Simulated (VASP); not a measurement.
A run of VASP 6.6.1 is set up as follows.

Contents of INCAR:

```
PREC = Accurate
ENCUT = 600
EDIFF = 1E-6
ISMEAR = 0
SIGMA = 0.2
LREAL = False
LASPH = True
NELM = 200
ALGO = Normal
ISIF = 2
LWAVE = False
LCHARG = False
GGA = PE
NBANDS = 37
GGA_COMPAT = False
LMAXMIX = 6
```

The input KPOINTS:

```
Automatic mesh
0
Gamma
  6 6 4
```

The input POSCAR:

```
PrScO
1.0
   -3.7187184948      0.0000000000      0.0000000000
    0.0000000000      0.0000000000     -4.2220819281
    0.0000000000     -7.4374369897      0.0000000000
Pr Sc O
2 2 2
Direct
    1.0000000000      0.5000000000      0.5000000000
    0.0000000000      0.5000000000      0.0000000000
    0.5000000000      0.0000000000      0.7500000000
    0.5000000000      0.0000000000      0.2500000000
    0.5000000000      0.5000000000      0.7500000000
    0.5000000000      0.5000000000      0.2500000000
```

Potentials or basis: VASP PAW PBE potentials, release 64 (Pr_3, Sc_sv, O), 4f in core.

The run is started by

```bash
$ cat potpaw_PBE.64/Pr_3/POTCAR potpaw_PBE.64/Sc_sv/POTCAR potpaw_PBE.64/O/POTCAR > POTCAR
$ mpirun -np 1 vasp_std > vasp.out
```

(1) Predict the band gap on the k mesh.

(2) Predict the pressure.

Results:

(1) zero (bands 28 and 29 overlap by 1.32 eV).

(2) 0.4 GPa.

Caveat: spin-orbit coupling is left out, which moves the levels of the heavy elements; the 4f electrons are frozen in the core, so they carry no moment and show no levels; the run has no spin polarisation.

Run time: the PBE single point behind this (6 atoms in its input) needed 4.8 min of wall time on one MPI rank of Intel Xeon Platinum 8488C (Sapphire Rapids). The host was shared with other jobs.
